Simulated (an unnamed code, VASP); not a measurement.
**One calculation of Ga2BAs3, two programs**

```
CELL_PARAMETERS angstrom
3.80894 0.00000 0.00000
-1.90447 3.29864 0.00000
0.00000 0.00000 9.41353
ATOMIC_POSITIONS crystal
B 0.00000 0.00000 0.00612
Ga 0.66667 0.33333 0.67763
Ga 0.33333 0.66667 0.32272
As 0.66667 0.33333 0.93744
As 0.33333 0.66667 0.58041
As 0.00000 0.00000 0.22568
```

Alike in both runs: task single point; functional HSE06; k mesh 6 × 6 × 2; occupations fermi-dirac, width 0.02 eV; no spin polarisation.

|  | VASP | unnamed code |
| --- | --- | --- |
| version | VASP 6.6.1 | unnamed code |
| potentials or method | VASP PAW PBE potentials, release 64 (B, Ga_d, As) | plane waves, PAW |
| plane-wave cutoff (eV) | 520 | 420 |
| valence electrons in the cell | 44 | 74 |

```tsv
	VASP	unnamed code	unnamed code less VASP
gap on the k mesh at the Fermi level (eV)	0.78	0.78	-0.002
pressure (GPa)	0.0	0.2	+0.18
rms of the force components (eV/Å)	0.037	0.041	+0.0036
```

Atom by atom the forces differ by 0.007 eV/Å (rms over components). VASP's potentials hold 44 valence electrons a cell and the unnamed code's 74, so a difference there can come from the potentials and not from the codes. The unnamed code's warnings: stress exchange threshold loose, stress scf threshold loose.

How long it took:

|  | VASP | unnamed code |
| --- | --- | --- |
| wall time | not given | 84 s |
| run on | 2 cores (one MPI rank each) | 4 threads |
| processor | Intel Xeon Platinum 8488C (Sapphire Rapids) | Arm Neoverse V2 |
| launch command | `mpirun -np 2 vasp_std > vasp.out` | `dft run input.yaml --threads 4 --pin off --max-ram 6451MiB --backend cpu --events-out ev --progress --plain --runs-dir out` |

Each run was timed once on a host shared with other jobs, which can slow it. A time includes anything else that the run computed. The unnamed code was a development build. These times show the scale of the cost.
